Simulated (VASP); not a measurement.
Input of a VASP 6.6.1 run:

Contents of INCAR:

```
PREC     = Accurate       # precision mode
ENCUT    = 500            # plane-wave cutoff, eV
EDIFF    = 1E-6           # SCF threshold, eV
ISMEAR   = 0              # smearing method
SIGMA    = 0.01           # smearing width, eV
LREAL    = F              # projectors in reciprocal space
LASPH    = T              # aspherical terms in the spheres
NELM     = 120            # most SCF steps
ALGO     = Normal         # electronic algorithm
ISIF     = 2              # what is computed and relaxed
LWAVE    = F              # write WAVECAR
LCHARG   = F              # write CHGCAR
GGA      = PE             # functional
NBANDS   = 17             # bands
GGA_COMPAT= F
```

KPOINTS

```
regular mesh
0
Gamma
  6 6 6
```

File POSCAR:

```
PbS
1.0
    0.0000000000      3.0628603608      3.0628603608
    3.0628603608      0.0000000000      3.0628603608
    3.0628603608      3.0628603608      0.0000000000
Pb S
1 1
Direct
    0.0000000000      0.0000000000      0.0000000000
    0.5000000000      0.5000000000      0.5000000000
```

Potentials or basis: VASP PAW PBE potentials, release 64 (Pb_d, S).

Launch:

```sh
$ cat potpaw_PBE.64/Pb_d/POTCAR potpaw_PBE.64/S/POTCAR > POTCAR
$ mpirun -np 1 vasp_std > vasp.out
```

Estimate the band gap on the k mesh.

0.67 eV.

Estimate the pressure.

-2.8 GPa.

Caveat: spin-orbit coupling is left out, which moves the levels of the heavy elements. A k mesh can miss the band edges.

Cost: the PBE single point behind this (2 atoms in its input) took 16 s (wall time) on one MPI rank of Intel Xeon 8259CL. The host was shared with other jobs, which can slow a run.
